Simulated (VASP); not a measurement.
# Fe (Cmcm) in VASP: single point with PBE

Aim: the single point of Fe with PBE.

All numbers are computed with VASP 6.6.1; they aren't measurements. Logs are shortened: lines on timing, memory, paths and dates and some standing lists are left out, and cuts for length are marked.

## 1. The cell of the first run

It takes space group Cmcm (No. 63, orthorhombic). The conventional cell has a = 4.006 Å, b = 2.833 Å, c = 4.006 Å, α = 90.00°, β = 90.00°, γ = 90.00°. Within 3.1 Å of Fe (site symmetry m2m) lie 14 Fe at 2.38 to 2.84 Å.

## 2. Single point, PBE, collinear spin, ferromagnetic start

INCAR reads:

```
PREC = Accurate
ENCUT = 600
EDIFF = 1E-6
ISMEAR = -1
SIGMA = 0.1
LREAL = False
LASPH = True
NELM = 200
ALGO = Normal
ISIF = 2
LWAVE = False
LCHARG = True
ISPIN = 2
MAGMOM = 2.2 2.2
LORBIT = 11
LMAXMIX = 4
GGA = PE
LELF = True
LVHAR = True
NBANDS = 19
GGA_COMPAT = False
```

KPOINTS reads:

```
Automatic mesh
0
Gamma
  8 8 4
```

POSCAR reads:

```
Fe
1.0
   -1.4165000000      1.4165000000      1.4165000000
    1.4165000000     -1.4165000000      1.4165000000
    2.8330000000      2.8330000000     -2.8330000000
Fe
2
Direct
   -0.0247087893     -0.0247087893     -0.2500000000
    0.0247087893      0.0247087893      0.2500000000
```

Potentials or basis: VASP PAW PBE potentials, release 64 (Fe).

Started as:

```
$ cat potpaw_PBE.64/Fe/POTCAR > POTCAR
$ mpirun -np 1 vasp_std > vasp.out
```

OUTCAR:

```text
PREC = Accurate
   ENCUT = 600
   EDIFF = 1E-6
   ISMEAR = -1
   LREAL = False
   LASPH = True
   NELM = 200
   ISIF = 2
   ISPIN = 2
   LORBIT = 11
   GGA = PE

 ion  position               nearest neighbor table
   1  0.975  0.975  0.750-   2 2.38   2 2.38   2 2.54   2 2.54   2 2.84   2 2.84   2 2.84   2 2.84

   2  0.025  0.025  0.250-   1 2.38   1 2.38   1 2.54   1 2.54   1 2.84   1 2.84   1 2.84   1 2.84

  LATTYP: Found a base centered orthorhombic cell.
 ALAT       =     2.8330000000
 B/A-ratio  =     1.4142135624
 C/A-ratio  =     1.4142135624

  Lattice vectors:

 A1 = (  -1.4165000000,   1.4165000000,   1.4165000000)
 A2 = (   1.4165000000,  -1.4165000000,   1.4165000000)
 A3 = (   2.8330000000,   2.8330000000,   0.0000000000)

Analysis of symmetry for initial positions (statically):
=====================================================================
 Subroutine PRICEL returns:
 Original cell was already a primitive cell.

 Routine SETGRP: Setting up the symmetry group for a
 base centered orthorhombic supercell.

 Subroutine GETGRP returns: Found  8 space group operations
 (whereof  4 operations were pure point group operations)
 out of a pool of  8 trial point group operations.

The static configuration has the point symmetry C_2h.
 The point group associated with its full space group is D_2h.

Analysis of symmetry for dynamics (positions and initial velocities):
=====================================================================
 Subroutine PRICEL returns:
 Original cell was already a primitive cell.

 Routine SETGRP: Setting up the symmetry group for a
 base centered orthorhombic supercell.

 Subroutine GETGRP returns: Found  8 space group operations
 (whereof  4 operations were pure point group operations)
 out of a pool of  8 trial point group operations.

The dynamic configuration has the point symmetry C_2h.
 The point group associated with its full space group is D_2h.

Analysis of structural, dynamic, and magnetic symmetry:
=====================================================================
 Subroutine PRICEL returns:
 Original cell was already a primitive cell.

 Routine SETGRP: Setting up the symmetry group for a
 base centered orthorhombic supercell.

 Subroutine GETGRP returns: Found  8 space group operations
 (whereof  4 operations were pure point group operations)
 out of a pool of  8 trial point group operations.

The overall configuration has the point symmetry C_2h.
 The point group associated with its full space group is D_2h.

 Subroutine INISYM returns: Found  8 space group operations
 (whereof  4 operations are pure point group operations),
 and found     1 'primitive' translations

----------------------------------------------------------------------------------------

                                     Primitive cell

  volume of cell :      22.7373

  direct lattice vectors                    reciprocal lattice vectors
    -1.416500000  1.416500000  1.416500000     0.000000000  0.352982704  0.352982704
     1.416500000 -1.416500000  1.416500000     0.352982704  0.000000000  0.352982704
     2.833000000  2.833000000 -2.833000000     0.176491352  0.176491352  0.000000000

  length of vectors
     2.453449969  2.453449969  4.906899938     0.499192927  0.499192927  0.249596464

  position of ions in fractional coordinates (direct lattice)
     0.975291211  0.975291211  0.750000000
     0.024708789  0.024708789  0.250000000

  ion indices of the primitive-cell ions
   primitive index   ion index
                 1           1
                 2           2

----------------------------------------------------------------------------------------

 KPOINTS: Automatic mesh

Automatic generation of k-mesh.
 Grid dimensions read from file:
 generate k-points for:    8    8    4

 Generating k-lattice:

  Cartesian coordinates                     Fractional coordinates (reciprocal lattice)
     0.000000000  0.044122838  0.044122838     0.125000000  0.000000000  0.000000000
     0.044122838  0.000000000  0.044122838     0.000000000  0.125000000  0.000000000
     0.044122838  0.044122838  0.000000000     0.000000000  0.000000000  0.250000000

  Length of vectors
     0.062399116  0.062399116  0.062399116

  Shift w.r.t. Gamma in fractional coordinates (k-lattice)
     0.000000000  0.000000000  0.000000000

 Subroutine IBZKPT returns following result:
 ===========================================

 Found     55 irreducible k-points:

 Following reciprocal coordinates:
            Coordinates               Weight
  0.000000  0.000000  0.000000      1.000000
  0.125000  0.000000  0.000000      8.000000
  0.250000  0.000000  0.000000      8.000000
  0.375000  0.000000  0.000000      8.000000
  0.500000  0.000000  0.000000      2.000000
  0.125000  0.125000  0.000000      4.000000
[... 16 lines left out ...]
  0.125000  0.000000  0.250000      8.000000
  0.250000 -0.000000  0.250000      4.000000
 [... further k-points ...]
   k-points           NKPTS =     55   k-points in BZ     NKDIM =     55   number of bands    NBANDS=     19
   number of dos      NEDOS =    301   number of ions     NIONS =      2
   total plane-waves  NPLWV =  16000
   dimension x,y,z NGX =    20 NGY =   20 NGZ =   40
   dimension x,y,z NGXF=    40 NGYF=   40 NGZF=   80
   ions per type =               2
   NGX,Y,Z   is equivalent  to a cutoff of  13.55, 13.55, 13.55 a.u.
   NGXF,Y,Z  is equivalent  to a cutoff of  27.10, 27.10, 27.10 a.u.
 SYSTEM =  unknown system
   PREC   = accura    normal or accurate (medium, high low for compatibility)
   ISTART =      0    job   : 0-new  1-cont  2-samecut
   ICHARG =      2    charge: 1-file 2-atom 10-const
   ISPIN  =      2    spin polarized calculation?
   LNONCOLLINEAR =      F non collinear calculations
   LSORBIT =      F    spin-orbit coupling
   LASPH  =      T    aspherical Exc in radial PAW
   ENCUT  =  600.0 eV  44.10 Ry    6.64 a.u.   4.90  4.90  9.80*2*pi/ulx,y,z
   NELM   =    200;   NELMIN=  2; NELMDL= -5     # of ELM steps
   EDIFF  = 0.1E-05   stopping-criterion for ELM
   LREAL  =      F    real-space projection
   EDIFFG = 0.1E-04   stopping-criterion for IOM
   NSW    =      0    number of steps for IOM
   IBRION =     -1    ionic relax: 0-MD 1-quasi-New 2-CG
   NFREE  =      0    steps in history (QN), initial steepest desc. (CG)
   ISIF   =      2    stress and relaxation
   ISYM   =      2    0-nonsym 1-usesym 2-fastsym
   POTIM  = 0.5000    time-step for ionic-motion
   TEBEG  =    0.0;   TEEND  =   0.0 temperature during run
   PSTRESS=    0.0 pullay stress
   NELECT =      16.0000    total number of electrons
   NUPDOWN=      -1.0000    fix difference up-down
   EMIN   =  10.00;   EMAX   =-10.00  energy-range for DOS
   EFERMI =   0.00;   METHOD = LEGACY
   ISMEAR =    -1;   SIGMA  =   0.10  broadening in eV -4-tet -1-fermi 0-gaus
   EFERMI_NEDOS =   21; number of points for ismear=-14 and -15
   IALGO  =     38    algorithm
   IMIX   =      4    mixing-type and parameters
     AMIX     =   0.40;   BMIX     =  1.00
     AMIX_MAG =   1.60;   BMIX_MAG =  1.00
  volume/ion in A,a.u.               =      11.37        76.72
  Fermi-wavevector in a.u.,A,eV,Ry     =   1.456135  2.751696 28.848822  2.120329
  Thomas-Fermi vector in A             =   2.573088
   LORBIT       =     11    0 simple, 1 ext, 2 COOP (PROOUT), +10 PAW based schemes
   GGA     = PE    functional components
   LHFCALC =     F    Hartree Fock is set to
   AEXX    =    0.0000 exact exchange contribution
   IVDW    =     0    specifies the selected vdW correction
   LEPSILON=     F    determine dielectric tensor
   LRPA    =     F    only Hartree local field effects (RPA)
 spin polarized calculation
  energy-cutoff  :      600.00
  volume of cell :       22.74
 maximum number of plane-waves:       772
   NGX =  9   NGY =  9   NGZ = 19

 number of electron      16.0000011 magnetization       4.2165112

 Free energy of the ion-electron system (eV)
  ---------------------------------------------------
  ext. energy  EPLUGINS =         0.00000000
  ---------------------------------------------------
  free energy    TOTEN  =       -16.45139182 eV

  energy without entropy =      -16.37597006  energy(sigma->0) =      -16.41368094

 E-fermi :   5.8217     XC(G=0): -13.1116

 val. band max:        5.8104257178   @ k =   0.5000   0.2500   0.2500
 cond. band min:       5.8299689001   @ k =   0.5000   0.2500   0.2500
 fundamental gap:      0.0195431823
 Fermi energy:         5.8217124798

 spin component 1

 k-point     1 :       0.0000    0.0000    0.0000
  band No.  band energies     occupation
      1      -2.5960      1.00000
      2       0.9581      1.00000
      3       2.4819      1.00000
      4       3.5151      1.00000
      5       3.5212      1.00000
      6       3.5873      1.00000
[... 11 lines left out ...]
     18      30.9443      0.00000
     19      31.1094      0.00000

 k-point     2 :       0.1250    0.0000    0.0000
  band No.  band energies     occupation
      1      -1.9614      1.00000
      2       1.2620      1.00000
      3       2.5603      1.00000
      4       3.3627      1.00000
      5       3.5179      1.00000
      6       3.8552      1.00000
[... 11 lines left out ...]
     18      30.2933      0.00000
     19      31.0887      0.00000

 k-point     3 :       0.2500    0.0000    0.0000
  band No.  band energies     occupation
      1      -0.3365      1.00000
      2       1.8147      1.00000
      3       2.5011      1.00000
      4       2.9447      1.00000
      5       3.1342      1.00000
      6       3.4582      1.00000
[... 434 lines left out ...]
      1      -0.8006      1.00000
      2       0.8175      1.00000
      3       2.7745      1.00000
      4       3.1397      1.00000
      5       3.1664      1.00000
      6       3.2451      1.00000
[... 11 lines left out ...]
     18      29.7340      0.00000
     19      31.1331      0.00000

 k-point    24 :       0.2500   -0.0000    0.2500
  band No.  band energies     occupation
      1       0.8145      1.00000
      2       0.8145      1.00000
      3       2.7491      1.00000
      4       2.7491      1.00000
      5       3.2339      1.00000
      6       3.2339      1.00000
[... 11 lines left out ...]
     18      27.0209      0.00000
     19      31.1637      0.00000

 [... further k-points ...]

 spin component 2

 k-point     1 :       0.0000    0.0000    0.0000
  band No.  band energies     occupation
      1      -2.4529      1.00000
      2       2.1736      1.00000
      3       4.1302      1.00000
      4       5.3216      0.99331
      5       5.3485      0.99127
      6       5.4183      0.98261
[... 11 lines left out ...]
     18      30.6864      0.00000
     19      30.9924      0.00000

 k-point     2 :       0.1250    0.0000    0.0000
  band No.  band energies     occupation
      1      -1.8133      1.00000
      2       2.4292      1.00000
      3       4.1934      1.00000
      4       5.1453      0.99885
      5       5.2658      0.99616
      6       5.3334      0.99248
[... 11 lines left out ...]
     18      30.2791      0.00000
     19      31.3556      0.00000

 k-point     3 :       0.2500    0.0000    0.0000
  band No.  band energies     occupation
      1      -0.0998      1.00000
      2       2.8337      1.00000
      3       4.0921      1.00000
      4       4.5078      1.00000
      5       4.7177      0.99998
      6       5.0955      0.99930
[... 434 lines left out ...]
      1      -0.6202      1.00000
      2       1.2908      1.00000
      3       4.4643      1.00000
      4       4.6885      0.99999
      5       4.8958      0.99990
      6       4.9669      0.99981
[... 11 lines left out ...]
     18      30.3191      0.00000
     19      31.1931      0.00000

 k-point    24 :       0.2500   -0.0000    0.2500
  band No.  band energies     occupation
      1       1.2896      1.00000
      2       1.2896      1.00000
      3       4.4159      1.00000
      4       4.4159      1.00000
      5       4.7514      0.99998
      6       4.7514      0.99998
[... 11 lines left out ...]
     18      27.5239      0.00000
     19      31.3350      0.00000

 [... further k-points ...]

------------------------ aborting loop because EDIFF is reached ----------------------------------------

  FORCE on cell =-STRESS in cart. coord.  units (eV):
  Direction    XX          YY          ZZ          XY          YZ          ZX
  --------------------------------------------------------------------------------------
  -------------------------------------------------------------------------------------
  Total       -0.0570629     -0.0570629     -0.1375713      0.0716268      0.0000000     -0.0000000
  in kB       -4.0209125     -4.0209125     -9.6939004      5.0471501      0.0000000     -0.0000000
  external PRESSURE =      -5.9119085 kB  Pullay stress =       0.0000000 kB

 VOLUME and BASIS-vectors are now :
 -----------------------------------------------------------------------------
  energy-cutoff  :      600.00
  volume of cell :       22.74
      direct lattice vectors                 reciprocal lattice vectors
    -1.416500000  1.416500000  1.416500000     0.000000000  0.352982704  0.352982704
     1.416500000 -1.416500000  1.416500000     0.352982704  0.000000000  0.352982704
     2.833000000  2.833000000 -2.833000000     0.176491352  0.176491352  0.000000000

 POSITION                                       TOTAL-FORCE (eV/Angst)
 -----------------------------------------------------------------------------------
      2.12475      2.12475      0.63825         0.000000      0.000000      0.587734
      0.70825      0.70825     -0.63825        -0.000000     -0.000000     -0.587734
 -----------------------------------------------------------------------------------
    total drift:                               -0.000000     -0.000000      0.000000

  FREE ENERGIE OF THE ION-ELECTRON SYSTEM (eV)
  ---------------------------------------------------
  free  energy   TOTEN  =       -16.4513918176 eV

  energy  without entropy=      -16.3759700598  energy(sigma->0) =      -16.41368094

 total charge

# of ion       s       p       d       tot
------------------------------------------
    1        0.487   0.541   6.246   7.274
    2        0.487   0.541   6.246   7.274
--------------------------------------------------
tot          0.973   1.082  12.493  14.548

 magnetization (x)

# of ion       s       p       d       tot
------------------------------------------
    1       -0.015  -0.060   2.182   2.108
    2       -0.015  -0.060   2.182   2.108
--------------------------------------------------
tot         -0.030  -0.119   4.364   4.215
```

Wall time 54 s (1 thread of Intel Xeon 8481C, shared host); peak memory 0.18 GiB.

What came out:

| Item | Value |
| --- | --- |
| Free energy | -16.4514 eV |
| Pressure | -0.6 GPa |
| Largest force | 0.588 eV/Å |
| Net moment | 4.22 μB per cell |
| Site moments | Fe +2.11 μB |
| Valence electrons inside the program's atomic spheres | Fe 7.27 |

Forces on the atoms (eV/Å):
```
Fe   0.000  0.000  0.588
Fe   0.000  0.000 -0.588
```

Stress tensor (GPa, compression positive):
```
-0.40  0.50  0.00
 0.50 -0.40  0.00
 0.00  0.00 -0.97
```

Levels at points of the mesh, in eV from the Fermi level:
Spin up:
```csv
k point,band 7,band 8,band 9,band 10,band 11,band 12,band 13,band 14
"(0.00, 0.00, 0.00)",-1.09,-1.04,-1.01,-0.93,0.36,0.54,7.38,18.45
"(0.50, 0.00, 0.00)",-0.91,-0.91,0.26,0.26,0.75,0.75,7.32,7.32
"(0.50, 0.50, 0.00)",0.06,0.14,0.18,0.41,0.53,7.37,9.94,9.96
"(0.00, 0.00, 0.50)",-1.24,-1.24,-0.99,-0.99,-0.95,-0.95,15.82,15.82
"(0.50, 0.00, 0.50)",-1.15,-1.06,-0.74,-0.59,2.07,2.64,10.57,11.38
"(0.50, 0.50, 0.50)",-1.06,-1.06,0.27,0.27,5.15,5.15,7.90,7.90
```
Spin down:
```tsv
k point	band 3	band 4	band 5	band 6	band 7	band 8	band 9	band 10
(0.00, 0.00, 0.00)	-1.69	-0.50	-0.47	-0.40	0.62	1.46	1.59	1.66
(0.50, 0.00, 0.00)	-1.75	-1.75	0.58	0.58	1.50	1.50	1.88	1.88
(0.50, 0.50, 0.00)	-3.02	-1.66	0.61	1.34	1.89	2.15	2.25	2.25
(0.00, 0.00, 0.50)	-1.12	-1.12	-0.84	-0.84	0.96	0.96	1.31	1.31
(0.50, 0.00, 0.50)	-1.93	-1.48	-1.34	-1.24	1.23	1.40	1.77	1.98
(0.50, 0.50, 0.50)	-2.00	-2.00	-0.31	-0.31	0.88	0.88	2.40	2.40
```

Caveat: the k points lie up to 0.39 Å⁻¹ apart.
